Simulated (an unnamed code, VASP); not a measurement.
**Ga2SbP in VASP and in the unnamed code**

```xyz
4
Lattice="4.0981 0.0000 0.0000 0.0000 4.0981 0.0000 0.0000 0.0000 5.8146" Properties=species:S:1:pos:R:3 pbc="T T T"
P     0.0000    0.0000    0.0000
Ga    0.0000    2.0490    4.5146
Ga    2.0490    0.0000    1.3000
Sb    2.0490    2.0490    2.9073
```

Alike in both runs: task single point; functional PBE; k mesh 6 × 6 × 4; occupations fermi-dirac, width 0.02 eV; no spin polarisation.

|  | VASP | unnamed code |
| --- | --- | --- |
| version | VASP 6.6.1 | unnamed code |
| potentials or method | VASP PAW PBE potentials, release 64 (P, Ga_d, Sb) | plane waves, PAW |
| plane-wave cutoff (eV) | 520 | 420 |
| valence electrons in the cell | 36 | 46 |

```csv
,VASP,unnamed code,unnamed code less VASP
pressure (GPa),1.9,1.8,-0.07
rms of the force components (eV/Å),0.012,0.009,-0.0035
```

VASP's potentials hold 36 valence electrons a cell and the unnamed code's 46, so a difference there can come from the potentials and not from the codes.

Spin-orbit coupling is off throughout.

Time and hardware:

|  | VASP | unnamed code |
| --- | --- | --- |
| wall time | not given | 3.7 s |
| run on | 1 core | 2 threads |
| processor | Intel Xeon 6975P-C (Granite Rapids) | Arm Neoverse V2 |
| launch command | `mpirun -np 1 vasp_std > vasp.out` | `dft run input.yaml --threads 2 --pin off --max-ram 2764MiB --backend cpu --events-out ev --progress --plain --runs-dir out` |

Each time is that of a single run on a shared host, so it is rough. A run may also have computed things that aren't shown. The unnamed code was a development build. These times show the scale of the cost.
